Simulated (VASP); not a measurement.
Runs of VASP 6.6.1 on BiTe. The structure is that of space group R-3m (No. 166), or close to it. The cells are those of the table. 

```csv
cell,gap on the mesh (eV),pressure (GPa)
"a = 4.251 Å, angles 67.9°, 2 atoms",none,0.7
"a = 4.368 Å, angles 67.9°, 2 atoms",none,(a)
"a = 4.425 Å, angles 67.9°, 2 atoms",none,-4.6
"a = 4.310 Å, angles 67.9°, 2 atoms",none,-1.5
```

Alike in all rows: task single point; level PBEsol; potentials or basis VASP PAW PBE potentials, release 64 (Bi_d, Te); no spin polarisation; k mesh 8 × 8 × 8; cutoff (eV) 500; smearing fermi-dirac 0.15 eV.

**Question.** Fill in the values left out.

**Answer.** (a) -3.2.

Caveats: the PAW data sets were made with another functional, which shifts forces and pressure a little; spin-orbit coupling is left out, which moves the levels of the heavy elements; an odd number of electrons without spin polarisation forces a metal; a magnetic or distorted state may lie lower; the cell stands under tension (at least some runs).

A k mesh can miss the band edges, and the runs leave out spin-orbit coupling on Bi, Te.

A gap of «none» marks levels without a gap at the run's occupations.

Run times: 4 timed runs behind this (PBEsol single point; inputs of 2 atoms) needed 27 to 71 s of wall time each, on one MPI rank of Intel Xeon (Emerald Rapids) or Intel Xeon 8481C. Launch command: `mpirun -np 1 vasp_std > vasp.out`. The hosts were shared with other jobs, which can slow a run.
